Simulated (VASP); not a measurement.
# VO2: single point with r2SCAN

VO2:

```
V O
1.0
     4.54043    0.00000    0.07186
     0.00000    2.82988    0.00000
    -0.07184    0.00000    4.53969
V O
2 4
Direct
  0.00000 0.00000 0.00000
  0.50000 0.50000 0.50000
  0.80037 0.50000 0.19971
  0.19963 0.50000 0.80029
  0.69963 0.00000 0.69971
  0.30037 0.00000 0.30029
```

```json
{
 "Program": "VASP 6.6.1",
 "Task": "single point",
 "Functional": "r2SCAN",
 "Potentials or basis": "VASP PAW PBE potentials, release 64 (V_sv, O)",
 "Cutoff": "660 eV",
 "k mesh": "8 × 12 × 8",
 "Occupations": "gaussian, width 0.1 eV",
 "Spin": "collinear spin, ferromagnetic start",
 "Starting moments": "[0.98, 0.98, 0.0, 0.0, 0.0, 0.0] μB",
 "Dipole correction": "no",
 "Further INCAR settings": "ALGO = Normal; EDIFF = 1e-06; NBANDS = 38"
}
```

```json
{"Pressure": "0.8 GPa", "Largest force": "0.041 eV/Å", "Band gap on the k mesh": "zero (filled and empty bands overlap)", "Net moment": "2.00 μB per cell", "Site moments": "V +1.12; O -0.08 μB", "Valence electrons inside the program's atomic spheres": "V 11.49; O 5.09"}
```

Forces on the atoms (eV/Å):
```
V    0.000  0.000  0.000
V    0.000  0.000  0.000
O   -0.029  0.000  0.029
O    0.029  0.000 -0.029
O    0.029  0.000  0.029
O   -0.029  0.000 -0.029
```

Stress tensor (GPa, compression positive):
```
0.60 0.00 0.00
0.00 1.22 0.00
0.00 0.00 0.62
```

Levels at points of the mesh, in eV from the Fermi level:
Spin up:
```csv
k point,band 24,band 25,band 26,band 27,band 28,band 29
"(0.00, 0.00, 0.00)",-1.50,-1.02,-0.61,-0.49,-0.49,-0.14
"(0.50, 0.00, 0.00)",-2.22,-0.26,-0.26,0.17,0.17,1.13
"(0.00, 0.50, 0.00)",-3.23,0.52,0.52,0.68,0.68,1.03
"(0.50, 0.50, 0.00)",-2.57,-0.85,-0.85,0.67,0.67,1.39
"(0.00, 0.00, 0.50)",-2.22,-0.26,-0.26,0.17,0.17,1.13
"(0.50, 0.00, 0.50)",-2.83,-0.93,-0.93,-0.47,-0.47,1.55
"(0.00, 0.50, 0.50)",-2.57,-0.85,-0.85,0.67,0.67,1.39
"(0.50, 0.50, 0.50)",-2.30,0.19,0.19,0.40,0.40,0.68
```
Spin down:
```
           k point  band 20  band 21  band 22  band 23  band 24  band 25  band 26  band 27  band 28  band 29
(0.00, 0.00, 0.00)    -3.69    -2.31    -2.16    -2.16    -1.63     0.65     0.72     1.31     1.60     1.60
(0.50, 0.00, 0.00)    -5.00    -3.26    -3.26    -2.43    -2.43     1.28     1.28     2.19     2.19     2.47
(0.00, 0.50, 0.00)    -4.89    -4.10    -4.10    -3.25    -3.25     1.86     1.86     2.25     2.25     2.61
(0.50, 0.50, 0.00)    -4.30    -3.75    -3.75    -2.80    -2.80     0.87     0.87     2.24     2.24     2.78
(0.00, 0.00, 0.50)    -5.00    -3.26    -3.26    -2.43    -2.43     1.28     1.28     2.19     2.19     2.47
(0.50, 0.00, 0.50)    -3.99    -2.97    -2.97    -2.96    -2.96     0.60     0.60     1.62     1.62     2.75
(0.00, 0.50, 0.50)    -4.30    -3.76    -3.76    -2.80    -2.80     0.88     0.88     2.24     2.24     2.77
(0.50, 0.50, 0.50)    -4.86    -3.04    -3.04    -2.40    -2.40     1.53     1.53     2.14     2.14     2.28
```

Wall time 12 min on 4 MPI ranks on Intel(R) Xeon(R) Platinum 8259CL CPU @ 2.50GHz (Skylake/Cascade Lake), with other jobs on the host, peak memory 0.78 GiB a rank.

Caveat: the PAW data sets were made with another functional, which shifts forces and pressure a little; semilocal functionals often make such compounds metallic where correlation or magnetic order opens a gap, which also shifts bond lengths. With open d or f shells a metallic result of r2SCAN can be an artefact of self-interaction; +U or a hybrid may open a gap.
